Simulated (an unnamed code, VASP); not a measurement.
## One calculation of HgH5, two programs

```
Hg H
1.0
     4.53971    0.00000    0.00000
    -2.26985    3.93150    0.00000
     0.00000    0.00000    3.60593
Hg H
1 5
Cartesian
  0.0000 0.0000 0.0000
  -1.1349 1.9658 1.8030
  0.0000 2.6210 0.0000
  2.2699 1.3105 0.0000
  2.2699 0.0000 1.8030
  1.1349 1.9658 1.8030
```

Change from the starting cell: species swapped into the LaCu5 type (P6/mmm, No. 191).

Alike in both runs: task relaxation of cell and atoms; functional PBE; k mesh 6 × 6 × 6; occupations gaussian, width 0.1 eV; no spin polarisation.

|  | VASP | unnamed code |
| --- | --- | --- |
| version | VASP 6.6.1 | unnamed code |
| potentials or method | VASP PAW PBE potentials, release 64 (Hg, H), cutoff 600 eV | scalar-relativistic, plane waves, PAW |
| valence electrons in the cell | 17 | 25 |

The unnamed code gave:

* gap on the k mesh at the Fermi level, each at its own relaxed structure (eV): none
* relaxed volume (Å³/atom): 6.81
* relaxed cell length with the largest relative difference (Å): 2.824

Problem. Estimate VASP's values.

Solution. gap on the k mesh at the Fermi level, each at its own relaxed structure (eV): none; relaxed volume (Å³/atom): 6.82; relaxed cell length with the largest relative difference (Å): 2.829.

A gap of «none» marks a metal or a gap that the smearing closes. VASP's potentials hold 17 valence electrons a cell and the unnamed code's 25, so a difference there can come from the potentials and not from the codes.

Spin-orbit coupling is off throughout. Noted on VASP's run: the volume moved by over 15 %.

How long it took:

- unnamed code: 17 s of wall time on 1 thread of an Arm Neoverse V1, started by `dft run input.yaml --threads 1 --pin off --max-ram 2048MiB --backend cpu --events-out ev --progress --plain --runs-dir out`.

Each time is that of a single run on a host shared with other jobs, which can slow it. The unnamed code's time covers its whole relaxation, of 8 steps. The unnamed code was a development build. These times show the scale of the cost.
